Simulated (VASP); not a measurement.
Runs of VASP 6.6.1 on Au. The structure is that of space group P6_3/mmc (No. 194), or close to it. The cells are those of the table. This isn't the form of Au at room conditions, which is fcc.

```tsv
cell	gap on the mesh (eV)	pressure (GPa)
a = 2.871, b = 2.871, c = 4.880 Å, angles 90.0, 90.0, 120.0°, 2 atoms	none	(a)
a = 2.900, b = 2.900, c = 4.831 Å, angles 90.0, 90.0, 120.0°, 2 atoms	none	-9.1
a = 2.929, b = 2.929, c = 4.880 Å, angles 90.0, 90.0, 120.0°, 2 atoms	none	-12.7
a = 2.958, b = 2.958, c = 4.880 Å, angles 90.0, 90.0, 120.0°, 2 atoms	none	-14.7
```

Alike in all rows: task electric field gradients; level LDA; potentials or basis VASP PAW LDA potentials, release 64 (Au); no spin polarisation; k mesh 14 × 14 × 8; cutoff (eV) 400; smearing fermi-dirac 0.03 eV.

Question: Estimate the missing entries.

Answer: (a) -7.5.

Caveats: the cell stands under tension; spin-orbit coupling is left out, which moves the levels of the heavy elements.

A k mesh can miss the band edges, and the runs leave out spin-orbit coupling on Au.

A gap of «none» marks levels without a gap at the run's occupations.

Cost: 4 timed runs behind this (inputs of 2 atoms) needed 15 to 41 s of wall time each, on one MPI rank of Intel Xeon (Emerald Rapids) or Intel Xeon 8481C. Launch command: `mpirun -np 1 vasp_std > vasp.out`. The hosts were shared, so the times are rough.
